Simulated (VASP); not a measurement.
Set up this calculation in VASP 6.6.1, as the native input.

```
Task                   : single point
Functional             : PBE
Potentials or basis    : VASP PAW PBE potentials, release 64 (Re, Ru_pv, W_sv)
Cutoff                 : 520 eV
k mesh                 : 12 × 12 × 8
Occupations            : gaussian, width 0.1 eV
Spin                   : no spin polarisation
Dipole correction      : no
Further INCAR settings : ALGO = Fast; EDIFF = 1e-06; NBANDS = 37
```

The structure of Re4RuW lies in POSCAR:

```
Re4RuW
1.0
    4.3940273067      0.0000000000      0.0000000000
   -2.1970136533      3.8053392726      0.0000000000
    0.0000000000      0.0000000000      5.4730268733
Re Ru W
4 1 1
Direct
    0.3333333333      0.6666666667      0.2450383311
    0.3333333333      0.6666666667      0.7549616689
    0.6666666667      0.3333333333      0.7549616689
    0.6666666667      0.3333333333      0.2450383311
    0.0000000000      0.0000000000      0.5000000000
    0.0000000000      0.0000000000      0.0000000000
```

The cell was generated, and may not be a known phase.

The input as run:

INCAR

```
SYSTEM = Re4RuW
PREC = Accurate ; ENCUT = 520
EDIFF = 1E-6 ; ISMEAR = 0
SIGMA = 0.1 ; LREAL = .False.
LASPH = .True. ; NELM = 100
ALGO = Fast ; ISIF = 2
LWAVE = .False. ; LCHARG = .False.
GGA = PE ; NBANDS = 37
```

KPOINTS

```
regular mesh
0
Gamma
  12 12 8
  0 0 0
```

Potentials or basis: VASP PAW PBE potentials, release 64 (Re, Ru_pv, W_sv).

Launch:

```console
$ cat potpaw_PBE.64/Re/POTCAR potpaw_PBE.64/Ru_pv/POTCAR potpaw_PBE.64/W_sv/POTCAR > POTCAR
$ mpirun -np 1 vasp_std > vasp.out
```

It gave:

```yaml
Pressure: -0.4 GPa
Largest_force: 0.017 eV/Å
Band_gap_on_the_k_mesh: zero (bands 28 and 29 overlap by 1.13 eV)
```

Caveat: spin-orbit coupling is left out, which moves the levels of the heavy elements.

Run time: 13 min on 1 thread of Intel(R) Xeon(R) Platinum 8259CL CPU @ 2.50GHz (Skylake/Cascade Lake) (shared host), peak memory 0.45 GiB.
